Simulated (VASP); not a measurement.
# CdC2 (I4/mmm) in VASP: single point with PBE

Aim: the single point of CdC2 with PBE.

Program: VASP 6.6.1. These are calculated values, not measurements. Logs are shortened: lines on timing, memory, paths and dates and some standing lists are left out, and cuts for length are marked.

## 1. The cell of the first run

It takes space group I4/mmm (No. 139, tetragonal). The conventional cell has a = 3.502 Å, b = 3.502 Å, c = 5.566 Å, α = 90.00°, β = 90.00°, γ = 90.00°. Cd (site symmetry 4/mmm) has 10 C at 2.16 to 2.55 Å within 2.9 Å. Within 1.7 Å of C (site symmetry 4mm) lie 1 C at 1.25 Å.

## 2. Single point, PBE

File INCAR:

```
PREC = Accurate
ENCUT = 700
EDIFF = 1E-6
ISMEAR = 0
SIGMA = 0.01
LREAL = F
LASPH = T
NELM = 120
ALGO = Normal
ISIF = 2
LWAVE = F
LCHARG = F
GGA = PE
NBANDS = 21
GGA_COMPAT = F
```

File KPOINTS:

```
regular mesh
0
Gamma
  8 8 8
```

File POSCAR:

```
CdC2
1.0
   -1.7509232833      1.7509232833      2.7830522484
    1.7509232833     -1.7509232833      2.7830522484
    1.7509232833      1.7509232833     -2.7830522484
Cd C
1 2
Direct
    0.0000000000      0.0000000000      0.0000000000
    0.6119250992      0.6119250992      0.0000000000
    0.3880749008      0.3880749008      0.0000000000
```

Potentials or basis: VASP PAW PBE potentials, release 64 (Cd_sv_GW, C).

Launch:

```console
$ cat potpaw_PBE.64/Cd_sv_GW/POTCAR potpaw_PBE.64/C/POTCAR > POTCAR
$ mpirun -np 1 vasp_std > vasp.out
```

OUTCAR:

```text
PREC = Accurate
   ENCUT = 700
   EDIFF = 1E-6
   ISMEAR = 0
   LREAL = F
   LASPH = T
   NELM = 120
   ISIF = 2
   GGA = PE

 ion  position               nearest neighbor table
   1  0.000  0.000  0.000-   2 2.16   3 2.16
   2  0.612  0.612  0.000-   3 1.25   1 2.16
   3  0.388  0.388  0.000-   2 1.25   1 2.16

  LATTYP: Found a body centered tetragonal cell.
 ALAT       =     3.5018465666
 C/A-ratio  =     1.5894769776

  Lattice vectors:

 A1 = (  -1.7509232833,   1.7509232833,   2.7830522484)
 A2 = (   1.7509232833,  -1.7509232833,   2.7830522484)
 A3 = (   1.7509232833,   1.7509232833,  -2.7830522484)

Analysis of symmetry for initial positions (statically):
=====================================================================
 Subroutine PRICEL returns:
 Original cell was already a primitive cell.

 Routine SETGRP: Setting up the symmetry group for a
 body centered tetragonal supercell.

 Subroutine GETGRP returns: Found 16 space group operations
 (whereof 16 operations were pure point group operations)
 out of a pool of 16 trial point group operations.

The static configuration has the point symmetry D_4h.

Analysis of symmetry for dynamics (positions and initial velocities):
=====================================================================
 Subroutine PRICEL returns:
 Original cell was already a primitive cell.

 Routine SETGRP: Setting up the symmetry group for a
 body centered tetragonal supercell.

 Subroutine GETGRP returns: Found 16 space group operations
 (whereof 16 operations were pure point group operations)
 out of a pool of 16 trial point group operations.

The dynamic configuration has the point symmetry D_4h.

 Subroutine INISYM returns: Found 16 space group operations
 (whereof 16 operations are pure point group operations),
 and found     1 'primitive' translations

----------------------------------------------------------------------------------------

                                     Primitive cell

  volume of cell :      34.1284

  direct lattice vectors                    reciprocal lattice vectors
    -1.750923283  1.750923283  2.783052248     0.000000000  0.285563625  0.179658862
     1.750923283 -1.750923283  2.783052248     0.285563625  0.000000000  0.179658862
     1.750923283  1.750923283 -2.783052248     0.285563625  0.285563625  0.000000000

  length of vectors
     3.725163688  3.725163688  3.725163688     0.337377964  0.337377964  0.403847951

  position of ions in fractional coordinates (direct lattice)
     0.000000000  0.000000000  0.000000000
     0.611925099  0.611925099  0.000000000
     0.388074901  0.388074901  0.000000000

  ion indices of the primitive-cell ions
   primitive index   ion index
                 1           1
                 2           2
                 3           3

----------------------------------------------------------------------------------------

 KPOINTS: regular mesh

Automatic generation of k-mesh.
 Grid dimensions read from file:
 generate k-points for:    8    8    8

 Generating k-lattice:

  Cartesian coordinates                     Fractional coordinates (reciprocal lattice)
     0.000000000  0.035695453  0.022457358     0.125000000  0.000000000 -0.000000000
     0.035695453  0.000000000  0.022457358     0.000000000  0.125000000 -0.000000000
     0.035695453  0.035695453  0.000000000     0.000000000  0.000000000  0.125000000

  Length of vectors
     0.042172246  0.042172246  0.050480994

  Shift w.r.t. Gamma in fractional coordinates (k-lattice)
     0.000000000  0.000000000  0.000000000

 Subroutine IBZKPT returns following result:
 ===========================================

 Found     59 irreducible k-points:

 Following reciprocal coordinates:
            Coordinates               Weight
  0.000000  0.000000  0.000000      1.000000
  0.125000  0.000000 -0.000000      8.000000
  0.250000  0.000000 -0.000000      8.000000
  0.375000  0.000000  0.000000      8.000000
  0.500000  0.000000 -0.000000      4.000000
  0.125000  0.125000 -0.000000      8.000000
[... 16 lines left out ...]
  0.250000  0.125000  0.125000     16.000000
  0.375000  0.125000  0.125000      8.000000
 [... further k-points ...]
   k-points           NKPTS =     59   k-points in BZ     NKDIM =     59   number of bands    NBANDS=     21
   number of dos      NEDOS =    301   number of ions     NIONS =      3
   total plane-waves  NPLWV =  32768
   dimension x,y,z NGX =    32 NGY =   32 NGZ =   32
   dimension x,y,z NGXF=    64 NGYF=   64 NGZF=   64
   ions per type =               1   2
   NGX,Y,Z   is equivalent  to a cutoff of  14.28, 14.28, 14.28 a.u.
   NGXF,Y,Z  is equivalent  to a cutoff of  28.56, 28.56, 28.56 a.u.
 SYSTEM =  unknown system
   PREC   = accura    normal or accurate (medium, high low for compatibility)
   ISTART =      0    job   : 0-new  1-cont  2-samecut
   ICHARG =      2    charge: 1-file 2-atom 10-const
   ISPIN  =      1    spin polarized calculation?
   LNONCOLLINEAR =      F non collinear calculations
   LSORBIT =      F    spin-orbit coupling
   LASPH  =      T    aspherical Exc in radial PAW
   ENCUT  =  700.0 eV  51.45 Ry    7.17 a.u.   8.04  8.04  8.04*2*pi/ulx,y,z
   NELM   =    120;   NELMIN=  2; NELMDL= -5     # of ELM steps
   EDIFF  = 0.1E-05   stopping-criterion for ELM
   LREAL  =      F    real-space projection
   EDIFFG = 0.1E-04   stopping-criterion for IOM
   NSW    =      0    number of steps for IOM
   IBRION =     -1    ionic relax: 0-MD 1-quasi-New 2-CG
   NFREE  =      0    steps in history (QN), initial steepest desc. (CG)
   ISIF   =      2    stress and relaxation
   ISYM   =      2    0-nonsym 1-usesym 2-fastsym
   POTIM  = 0.5000    time-step for ionic-motion
   TEBEG  =    0.0;   TEEND  =   0.0 temperature during run
   PSTRESS=    0.0 pullay stress
   NELECT =      28.0000    total number of electrons
   NUPDOWN=      -1.0000    fix difference up-down
   EMIN   =  10.00;   EMAX   =-10.00  energy-range for DOS
   EFERMI =   0.00;   METHOD = LEGACY
   ISMEAR =     0;   SIGMA  =   0.01  broadening in eV -4-tet -1-fermi 0-gaus
   EFERMI_NEDOS =   21; number of points for ismear=-14 and -15
   IALGO  =     38    algorithm
   IMIX   =      4    mixing-type and parameters
     AMIX     =   0.40;   BMIX     =  1.00
     AMIX_MAG =   1.60;   BMIX_MAG =  1.00
  volume/ion in A,a.u.               =      11.38        76.77
  Fermi-wavevector in a.u.,A,eV,Ry     =   1.532577  2.896151 31.957260  2.348792
  Thomas-Fermi vector in A             =   2.639764
   LORBIT       =      0    0 simple, 1 ext, 2 COOP (PROOUT), +10 PAW based schemes
   GGA     = PE    functional components
   LHFCALC =     F    Hartree Fock is set to
   AEXX    =    0.0000 exact exchange contribution
   IVDW    =     0    specifies the selected vdW correction
   LEPSILON=     F    determine dielectric tensor
   LRPA    =     F    only Hartree local field effects (RPA)
 non-spin polarized calculation
 Gauss-broadening in eV      SIGMA  =   0.01
  energy-cutoff  :      700.00
  volume of cell :       34.13
 maximum number of plane-waves:      1453
   NGX = 17   NGY = 17   NGZ = 17

 number of electron      28.0000005 magnetization

 Free energy of the ion-electron system (eV)
  ---------------------------------------------------
  ext. energy  EPLUGINS =         0.00000000
  ---------------------------------------------------
  free energy    TOTEN  =       -15.14239059 eV

  energy without entropy =      -15.14239059  energy(sigma->0) =      -15.14239059

 E-fermi :   6.4943     XC(G=0): -11.7828

 val. band max:        6.4421107833   @ k =  -0.3750   0.3750   0.3750
 cond. band min:       8.3219992275   @ k =   0.5000   0.5000  -0.0000
 fundamental gap:      1.8798884442
 Fermi energy:         6.4943144390

 k-point     1 :       0.0000    0.0000    0.0000
  band No.  band energies     occupation
      1     -95.6312      2.00000
      2     -56.7330      2.00000
      3     -56.7330      2.00000
      4     -56.6543      2.00000
      5      -9.4956      2.00000
      6      -2.8090      2.00000
[... 13 lines left out ...]
     20      18.1120      0.00000
     21      18.9536      0.00000

 k-point     2 :       0.1250    0.0000   -0.0000
  band No.  band energies     occupation
      1     -95.6312      2.00000
      2     -56.7336      2.00000
      3     -56.7330      2.00000
      4     -56.6546      2.00000
      5      -9.3663      2.00000
      6      -2.8502      2.00000
[... 13 lines left out ...]
     20      17.7284      0.00000
     21      18.0781      0.00000

 k-point     3 :       0.2500    0.0000   -0.0000
  band No.  band energies     occupation
      1     -95.6311      2.00000
      2     -56.7353      2.00000
      3     -56.7331      2.00000
      4     -56.6551      2.00000
      5      -9.0258      2.00000
      6      -3.0215      2.00000
[... 13 lines left out ...]
     20      17.8516      0.00000
     21      19.2191      0.00000

 k-point     4 :       0.3750    0.0000    0.0000
  band No.  band energies     occupation
      1     -95.6310      2.00000
      2     -56.7370      2.00000
      3     -56.7332      2.00000
      4     -56.6557      2.00000
      5      -8.6303      2.00000
      6      -3.3011      2.00000
[... 13 lines left out ...]
     20      18.7262      0.00000
     21      20.9591      0.00000

 k-point     5 :       0.5000    0.0000   -0.0000
  band No.  band energies     occupation
      1     -95.6310      2.00000
      2     -56.7376      2.00000
      3     -56.7332      2.00000
      4     -56.6559      2.00000
      5      -8.4436      2.00000
      6      -3.4595      2.00000
[... 13 lines left out ...]
     20      19.0682      0.00000
     21      21.8102      0.00000
[... 382 lines left out ...]
     20      18.7834      0.00000
     21      22.1879      0.00000

 k-point    22 :       0.1250    0.1250    0.1250
  band No.  band energies     occupation
      1     -95.6310      2.00000
      2     -56.7355      2.00000
      3     -56.7349      2.00000
      4     -56.6553      2.00000
      5      -8.8213      2.00000
      6      -2.9332      2.00000
[... 13 lines left out ...]
     20      19.3236      0.00000
     21      20.4454      0.00000

 k-point    23 :       0.2500    0.1250    0.1250
  band No.  band energies     occupation
      1     -95.6310      2.00000
      2     -56.7368      2.00000
      3     -56.7352      2.00000
      4     -56.6556      2.00000
      5      -8.5751      2.00000
      6      -3.1263      2.00000
[... 13 lines left out ...]
     20      20.4219      0.00000
     21      21.4879      0.00000

 k-point    24 :       0.3750    0.1250    0.1250
  band No.  band energies     occupation
      1     -95.6309      2.00000
      2     -56.7375      2.00000
      3     -56.7352      2.00000
      4     -56.6558      2.00000
      5      -8.4680      2.00000
      6      -3.2106      2.00000
[... 13 lines left out ...]
     20      20.8374      0.00000
     21      21.3409      0.00000

 [... further k-points ...]
[... 5 lines left out ...]
  --------------------------------------------------------------------------------------
  -------------------------------------------------------------------------------------
  Total        6.5768326      6.5768326      6.6627836      0.0000000      0.0000000      0.0000000
  in kB      308.7534269    308.7534269    312.7884451      0.0000000      0.0000000      0.0000000
  external PRESSURE =     310.0984329 kB  Pullay stress =       0.0000000 kB

 VOLUME and BASIS-vectors are now :
 -----------------------------------------------------------------------------
  energy-cutoff  :      700.00
  volume of cell :       34.13
      direct lattice vectors                 reciprocal lattice vectors
    -1.750923283  1.750923283  2.783052248     0.000000000  0.285563625  0.179658862
     1.750923283 -1.750923283  2.783052248     0.285563625  0.000000000  0.179658862
     1.750923283  1.750923283 -2.783052248     0.285563625  0.285563625  0.000000000

 POSITION                                       TOTAL-FORCE (eV/Angst)
 -----------------------------------------------------------------------------------
      0.00000      0.00000      0.00000        -0.000000     -0.000000      0.000000
      0.00000      0.00000      3.40604         0.000000      0.000000      0.114945
      0.00000      0.00000      2.16007         0.000000      0.000000     -0.114945
 -----------------------------------------------------------------------------------
    total drift:                                0.000000      0.000000      0.000000

  FREE ENERGIE OF THE ION-ELECTRON SYSTEM (eV)
  ---------------------------------------------------
  free  energy   TOTEN  =       -15.1423905854 eV

  energy  without entropy=      -15.1423905854  energy(sigma->0) =      -15.14239059
```

Run time: 39 s. Hardware: 1 thread of Intel Xeon Platinum 8488C (Sapphire Rapids), shared host; peak memory 0.23 GiB.

Results:

```yaml
Free_energy: -15.1424 eV
Pressure: 31.0 GPa
Largest_force: 0.115 eV/Å
Band_gap_on_the_k_mesh: 1.88 eV (least direct gap 2.80 eV)
```

Forces in eV/Å, atoms in the order of the input:
```
Cd   0.000  0.000  0.000
C    0.000  0.000  0.115
C    0.000  0.000 -0.115
```

Stress tensor (GPa, compression positive):
```
30.88  0.00  0.00
 0.00 30.88  0.00
 0.00  0.00 31.28
```

Levels at points of the mesh, in eV from the valence-band top:
| k point | band 10 | band 11 | band 12 | band 13 | band 14 | band 15 | band 16 | band 17 | band 18 | band 19 |
| --- | --- | --- | --- | --- | --- | --- | --- | --- | --- | --- |
| (0.00, 0.00, 0.00) | -8.09 | -4.93 | -3.79 | -2.67 | -2.67 | 3.78 | 3.78 | 7.03 | 9.19 | 10.34 |
| (0.50, 0.00, 0.00) | -7.94 | -6.45 | -4.13 | -1.68 | -1.65 | 3.11 | 3.71 | 6.12 | 6.87 | 10.39 |
| (0.50, 0.50, 0.00) | -7.40 | -6.50 | -5.81 | -3.98 | -3.23 | 1.88 | 5.74 | 6.36 | 9.71 | 10.00 |
| (0.50, 0.50, 0.50) | -7.84 | -7.84 | -4.31 | -4.31 | -1.20 | 2.43 | 6.41 | 6.41 | 7.44 | 12.49 |

Caveat: the cell stands under pressure.
